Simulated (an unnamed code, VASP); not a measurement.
Two plane-wave programs on MoS2

```
Mo S
1.0
     3.23639    0.00000    0.00000
    -1.61819    2.80279    0.00000
     0.00000    0.00000    5.60864
Mo S
1 2
Direct
  0.00000 0.00000 0.50000
  0.33333 0.66667 0.22323
  0.66667 0.33333 0.77677
```

Alike in both runs: functional BLYP; dispersion D3(BJ); k mesh 12 × 12 × 6; no spin polarisation.

The unnamed code relaxed the structure, and its values are those at the end. VASP's run is a single point on that final structure, the one shown.

|  | VASP | unnamed code |
| --- | --- | --- |
| version | VASP 6.6.1 | unnamed code |
| potentials or method | VASP PAW PBE potentials, release 64 (Mo_sv, S), cutoff 520 eV | plane waves, PAW |
| occupations | fermi-dirac, width 0.1 eV | fermi-dirac |
| valence electrons in the cell | 26 | 26 |

|  | VASP | unnamed code | unnamed code less VASP |
| --- | --- | --- | --- |
| pressure (GPa) | 0.0 | 0.0 | -0.05 |
| rms of the force components (eV/Å) | 0.005 | 0.000 | -0.0045 |

VASP's potentials were made for PBE, not for BLYP.
